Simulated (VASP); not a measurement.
# MgH12Cl2O6 in VASP: single point with r2SCAN+D3(BJ)

Aim: the single point of MgH12Cl2O6 with r2SCAN+D3(BJ).

Program: VASP 6.6.1. These are calculated values, not measurements. Logs are shortened: lines on timing, memory, paths and dates and some standing lists are left out, and cuts for length are marked.

### Step 1. The cell of the first run

The cell holds a disordered packing, 21 atoms: a = 6.468 Å, b = 6.468 Å, c = 6.468 Å, α = 90.00°, β = 90.00°, γ = 90.00°.

### Step 2. Single point, r2SCAN+D3(BJ)

File POSCAR:

```
MgH12Cl2O6
1.0
    6.4680880000      0.0000000000      0.0000000000
    0.0000000000      6.4680880000      0.0000000000
    0.0000000000      0.0000000000      6.4680880000
O H Mg Cl
6 12 1 2
Direct
    0.1962249122      0.2550058070      0.1828206419
    0.8407739660      0.9195143913      0.2999340763
    0.5774658601      0.3044640085      0.2748725744
    0.1446640800      0.8484887651      0.9338617533
    0.8664075071      0.2181170077      0.5833253969
    0.4415060525      0.1134029098      0.6585408238
    0.1425150678      0.3573235244      0.2715176417
    0.1264670487      0.1299611261      0.2272850957
    0.8033595090      1.0000173158      0.1722147256
    0.9414219473      0.8184180549      0.2449873904
    0.6511661561      0.4000564000      0.1791719593
    0.4353527658      0.2828038209      0.2069390522
    0.2622877116      0.7587713711      0.9299811629
    0.0812141084      0.8037305615      0.8096828615
    0.9798877195      0.2596285023      0.6630398350
    0.8789459884      0.0881249606      0.4992201714
    0.3302521549      0.0477111629      0.7417029577
    0.5006270787     -0.0144092041      0.6261510357
    0.5906073016      0.3891412733      0.5609076438
    0.7000059368      0.5605056703     -0.1324502697
    0.3240679471      0.6277434692      0.4543846651
```

File INCAR.step1:

```
SYSTEM = MgH12Cl2O6
ALGO = Normal
EDIFF = 1E-5
ENCUT = 580
GGA = PE
GGA_COMPAT = .FALSE.
ISMEAR = -1
LASPH = .TRUE.
LCHARG = .FALSE.
LREAL = .FALSE.
LWAVE = .TRUE.
NBANDS = 48
NELM = 120
PREC = Accurate
SIGMA = 0.05
```

File INCAR.step2:

```
SYSTEM = MgH12Cl2O6
ALGO = Normal
EDIFF = 1E-6
ENCUT = 580
GGA_COMPAT = .FALSE.
ISIF = 2
ISMEAR = -1
ISTART = 1
IVDW = 12
LASPH = .TRUE.
LCHARG = .TRUE.
LELF = .TRUE.
LMIXTAU = .TRUE.
LREAL = .FALSE.
LVHAR = .TRUE.
LWAVE = .FALSE.
METAGGA = R2SCAN
NBANDS = 48
NELM = 120
PREC = Accurate
SIGMA = 0.05
VDW_A1 = 0.49484001
VDW_A2 = 5.73083694
VDW_S6 = 1.0
VDW_S8 = 0.78981345
```

File KPOINTS:

```
k-points
0
G
  1 1 1
  0 0 0
```

Potentials or basis: VASP PAW PBE potentials, release 64 (O, H, Mg, Cl).

Command:

```sh
$ cat potpaw_PBE.64/O/POTCAR potpaw_PBE.64/H/POTCAR potpaw_PBE.64/Mg/POTCAR potpaw_PBE.64/Cl/POTCAR > POTCAR
$ cp INCAR.step1 INCAR
$ mpirun -np 1 vasp_gam > vasp.out
$ cp INCAR.step2 INCAR
$ mpirun -np 1 vasp_gam > vasp.out
```

OUTCAR:

```text
SYSTEM = MgH12Cl2O6
   EDIFF = 1E-6
   ENCUT = 580
   ISIF = 2
   ISMEAR = -1
   ISTART = 1
   IVDW = 12
   LASPH = .TRUE.
   LREAL = .FALSE.
   METAGGA = R2SCAN
   NELM = 120
   PREC = Accurate
 IVDW          = 12

 ion  position               nearest neighbor table
   1  0.196  0.255  0.183-   7 0.94   8 0.97
   2  0.841  0.920  0.300-  10 0.99   9 1.01
   3  0.577  0.304  0.275-  11 1.00  12 1.03  19 1.93
   4  0.145  0.848  0.934-  14 0.95  13 0.96
   5  0.866  0.218  0.583-  15 0.94  16 1.00  19 2.10
   6  0.442  0.113  0.659-  18 0.93  17 0.99  19 2.12
   7  0.143  0.357  0.272-   1 0.94
   8  0.126  0.130  0.227-   1 0.97
   9  0.803  0.000  0.172-   2 1.01
  10  0.941  0.818  0.245-   2 0.99
  11  0.651  0.400  0.179-   3 1.00
  12  0.435  0.283  0.207-   3 1.03
  13  0.262  0.759  0.930-   4 0.96
  14  0.081  0.804  0.810-   4 0.95
  15  0.980  0.260  0.663-   5 0.94
  16  0.879  0.088  0.499-   5 1.00
  17  0.330  0.048  0.742-   6 0.99
  18  0.501  0.986  0.626-   6 0.93
  19  0.591  0.389  0.561-   3 1.93   5 2.10   6 2.12  20 2.38  21 2.41
  20  0.700  0.561  0.868-  19 2.38
  21  0.324  0.628  0.454-  19 2.41

  LATTYP: Found a simple cubic cell.
 ALAT       =     6.4680880000

  Lattice vectors:

 A1 = (   6.4680880000,   0.0000000000,   0.0000000000)
 A2 = (   0.0000000000,   6.4680880000,   0.0000000000)
 A3 = (   0.0000000000,   0.0000000000,   6.4680880000)

Analysis of symmetry for initial positions (statically):
=====================================================================
 Subroutine PRICEL returns:
 Original cell was already a primitive cell.

 Routine SETGRP: Setting up the symmetry group for a
 simple cubic supercell.

 Subroutine GETGRP returns: Found  1 space group operations
 (whereof  1 operations were pure point group operations)
 out of a pool of 48 trial point group operations.

The static configuration has the point symmetry C_1 .

Analysis of symmetry for dynamics (positions and initial velocities):
=====================================================================
 Subroutine PRICEL returns:
 Original cell was already a primitive cell.

 Routine SETGRP: Setting up the symmetry group for a
 simple cubic supercell.

 Subroutine GETGRP returns: Found  1 space group operations
 (whereof  1 operations were pure point group operations)
 out of a pool of 48 trial point group operations.

The dynamic configuration has the point symmetry C_1 .

 Subroutine INISYM returns: Found  1 space group operations
 (whereof  1 operations are pure point group operations),
 and found     1 'primitive' translations

----------------------------------------------------------------------------------------

                                     Primitive cell

  volume of cell :     270.6000

  direct lattice vectors                    reciprocal lattice vectors
     6.468088000  0.000000000  0.000000000     0.154605194  0.000000000  0.000000000
     0.000000000  6.468088000  0.000000000     0.000000000  0.154605194  0.000000000
     0.000000000  0.000000000  6.468088000     0.000000000  0.000000000  0.154605194

  length of vectors
     6.468088000  6.468088000  6.468088000     0.154605194  0.154605194  0.154605194

  position of ions in fractional coordinates (direct lattice)
     0.196224912  0.255005807  0.182820642
     0.840773966  0.919514391  0.299934076
     0.577465860  0.304464008  0.274872574
     0.144664080  0.848488765  0.933861753
     0.866407507  0.218117008  0.583325397
     0.441506053  0.113402910  0.658540824
[... 13 lines left out ...]
     0.700005937  0.560505670  0.867549730
     0.324067947  0.627743469  0.454384665

  ion indices of the primitive-cell ions
   primitive index   ion index
                 1           1
                 2           2
                 3           3
                 4           4
                 5           5
                 6           6
[... 13 lines left out ...]
                20          20
                21          21

----------------------------------------------------------------------------------------

 KPOINTS: k-points

Automatic generation of k-mesh.
 Grid dimensions read from file:
 generate k-points for:    1    1    1

 Generating k-lattice:

  Cartesian coordinates                     Fractional coordinates (reciprocal lattice)
     0.154605194  0.000000000  0.000000000     1.000000000  0.000000000  0.000000000
     0.000000000  0.154605194  0.000000000     0.000000000  1.000000000  0.000000000
     0.000000000  0.000000000  0.154605194     0.000000000  0.000000000  1.000000000

  Length of vectors
     0.154605194  0.154605194  0.154605194

  Shift w.r.t. Gamma in fractional coordinates (k-lattice)
     0.000000000  0.000000000  0.000000000

 Subroutine IBZKPT returns following result:
 ===========================================

 Found      1 irreducible k-points:

 Following reciprocal coordinates:
            Coordinates               Weight
  0.000000  0.000000  0.000000      1.000000
   k-points           NKPTS =      1   k-points in BZ     NKDIM =      1   number of bands    NBANDS=     48
   number of dos      NEDOS =    301   number of ions     NIONS =     21
   total plane-waves  NPLWV = 157464
   dimension x,y,z NGX =    54 NGY =   54 NGZ =   54
   dimension x,y,z NGXF=   108 NGYF=  108 NGZF=  108
   ions per type =               6  12   1   2
   NGX,Y,Z   is equivalent  to a cutoff of  13.88, 13.88, 13.88 a.u.
   NGXF,Y,Z  is equivalent  to a cutoff of  27.76, 27.76, 27.76 a.u.
 SYSTEM =  MgH12Cl2O6
   PREC   = accura    normal or accurate (medium, high low for compatibility)
   ISTART =      1    job   : 0-new  1-cont  2-samecut
   ICHARG =      0    charge: 1-file 2-atom 10-const
   ISPIN  =      1    spin polarized calculation?
   LNONCOLLINEAR =      F non collinear calculations
   LSORBIT =      F    spin-orbit coupling
   LASPH  =      T    aspherical Exc in radial PAW
   ENCUT  =  580.0 eV  42.63 Ry    6.53 a.u.  12.70 12.70 12.70*2*pi/ulx,y,z
   NELM   =    120;   NELMIN=  2; NELMDL=  0     # of ELM steps
   EDIFF  = 0.1E-05   stopping-criterion for ELM
   LREAL  =      F    real-space projection
   EDIFFG = 0.1E-04   stopping-criterion for IOM
   NSW    =      0    number of steps for IOM
   IBRION =     -1    ionic relax: 0-MD 1-quasi-New 2-CG
   NFREE  =      0    steps in history (QN), initial steepest desc. (CG)
   ISIF   =      2    stress and relaxation
   ISYM   =      2    0-nonsym 1-usesym 2-fastsym
   POTIM  = 0.5000    time-step for ionic-motion
   TEBEG  =    0.0;   TEEND  =   0.0 temperature during run
   PSTRESS=    0.0 pullay stress
   NELECT =      64.0000    total number of electrons
   NUPDOWN=      -1.0000    fix difference up-down
   EMIN   =  10.00;   EMAX   =-10.00  energy-range for DOS
   EFERMI =   0.00;   METHOD = LEGACY
   ISMEAR =    -1;   SIGMA  =   0.05  broadening in eV -4-tet -1-fermi 0-gaus
   EFERMI_NEDOS =   21; number of points for ismear=-14 and -15
   IALGO  =     38    algorithm
   IMIX   =      4    mixing-type and parameters
     AMIX     =   0.40;   BMIX     =  1.00
     AMIX_MAG =   1.60;   BMIX_MAG =  1.00
  volume/ion in A,a.u.               =      12.89        86.96
  Fermi-wavevector in a.u.,A,eV,Ry     =   1.012416  1.913188 13.945777  1.024986
  Thomas-Fermi vector in A             =   2.145524
   LORBIT       =      0    0 simple, 1 ext, 2 COOP (PROOUT), +10 PAW based schemes
   METAGGA = R2SCAN    functional components
   LHFCALC =     F    Hartree Fock is set to
   AEXX    =    0.0000 exact exchange contribution
   IVDW    =    12    specifies the selected vdW correction
   LEPSILON=     F    determine dielectric tensor
   LRPA    =     F    only Hartree local field effects (RPA)
 non-spin polarized calculation
  energy-cutoff  :      580.00
  volume of cell :      270.60
 maximum number of plane-waves:      4301
 NGX is ok and might be reduce to    50

 number of electron      63.9999998 magnetization

 Free energy of the ion-electron system (eV)
  ---------------------------------------------------
  ext. energy  EPLUGINS =         0.00000000
  ---------------------------------------------------
  free energy    TOTEN  =      -116.82139039 eV

  energy without entropy =     -116.82139039  energy(sigma->0) =     -116.82139039

 E-fermi :  -1.4544     XC(G=0):  -7.2362

 val. band max:       -2.7539921253   @ k =   0.0000   0.0000   0.0000
 cond. band min:       1.6819770088   @ k =   0.0000   0.0000   0.0000
 fundamental gap:      4.4359691341
 Fermi energy:        -1.4544416027

 k-point     1 :       0.0000    0.0000    0.0000
  band No.  band energies     occupation
      1     -24.1132      2.00000
      2     -23.7993      2.00000
      3     -23.6432      2.00000
      4     -23.5659      2.00000
      5     -23.2292      2.00000
      6     -22.8170      2.00000
[... 36 lines left out ...]
     43       7.3318      0.00000
     44       7.5770      0.00000
 [bands above 44 left out]

------------------------ aborting loop because EDIFF is reached ----------------------------------------

 Edisp (eV)   -0.52165

 E8    (eV) :    -0.1004

  FORCE on cell =-STRESS in cart. coord.  units (eV):
  Direction    XX          YY          ZZ          XY          YZ          ZX
  --------------------------------------------------------------------------------------
  -------------------------------------------------------------------------------------
  Total       0.40877    -1.73505    -1.95074    -2.22540     3.76913     0.58873
  in kB       2.42024   -10.27292   -11.55000   -13.17625    22.31637     3.48580
  external pressure =       -6.47 kB  Pullay stress =        0.00 kB

 VOLUME and BASIS-vectors are now :
 -----------------------------------------------------------------------------
  energy-cutoff  :      580.00
  volume of cell :      270.60
      direct lattice vectors                 reciprocal lattice vectors
     6.468088000  0.000000000  0.000000000     0.154605194  0.000000000  0.000000000
     0.000000000  6.468088000  0.000000000     0.000000000  0.154605194  0.000000000
     0.000000000  0.000000000  6.468088000     0.000000000  0.000000000  0.154605194

 POSITION                                       TOTAL-FORCE (eV/Angst)
 -----------------------------------------------------------------------------------
      1.26920      1.64940      1.18250        -0.115730     -1.315381     -0.938998
      5.43820      5.94750      1.94000         0.575044      0.336211     -1.753234
      3.73510      1.96930      1.77790         0.424519      0.087297     -1.918560
      0.93570      5.48810      6.04030         0.445083      0.650719      0.258842
      5.60400      1.41080      3.77300        -1.702318     -0.547158     -1.421048
      2.85570      0.73350      4.25950        -1.717133      0.325193      1.242940
[... 13 lines left out ...]
      4.52770      3.62540      5.61139        -0.089660      0.159197     -0.061359
      2.09610      4.06030      2.93900        -0.377238      0.431514      0.513657
 -----------------------------------------------------------------------------------
    total drift:                                0.000105      0.000674      0.000916

  FREE ENERGIE OF THE ION-ELECTRON SYSTEM (eV)
  ---------------------------------------------------
  free  energy   TOTEN  =      -117.3430412132 eV

  energy  without entropy=     -117.3430412131  energy(sigma->0) =     -117.34304121
```

Run time: 2.8 min. Hardware: 1 thread of Intel Xeon 8481C, shared host; peak memory 0.44 GiB.

What came out:

```
Free energy                : -117.3430 eV
Pressure                   : -0.6 GPa
Largest force              : 2.538 eV/Å
Dispersion energy per atom : -0.025 eV
```

Forces in eV/Å, atoms in the order of the input:
```
O   -0.116 -1.315 -0.939
O    0.575  0.336 -1.753
O    0.425  0.087 -1.919
O    0.445  0.651  0.259
O   -1.702 -0.547 -1.421
O   -1.717  0.325  1.243
H   -0.244  1.399  0.905
H    0.259 -0.170 -0.305
H    0.052 -0.834  1.464
H   -0.463  0.476  0.367
H   -0.554 -0.593  0.192
H    0.760  0.070  0.842
H    0.852 -0.413  0.571
H   -1.139 -0.298 -0.917
H    1.231  0.088  0.733
H    0.355  0.693  0.352
H    0.080  1.289  0.075
H    1.607 -1.554 -1.202
Mg  -0.240 -0.280  1.001
Cl  -0.090  0.159 -0.061
Cl  -0.377  0.432  0.514
```

Stress tensor (GPa, compression positive):
```
 0.24 -1.32  0.35
-1.32 -1.03  2.23
 0.35  2.23 -1.16
```

Caveat: the k points lie up to 0.97 Å⁻¹ apart, too coarse for converged energies, forces and pressures; the atoms stand as in a frame of molecular dynamics; the PAW data sets were made with another functional, which shifts forces and pressure a little.
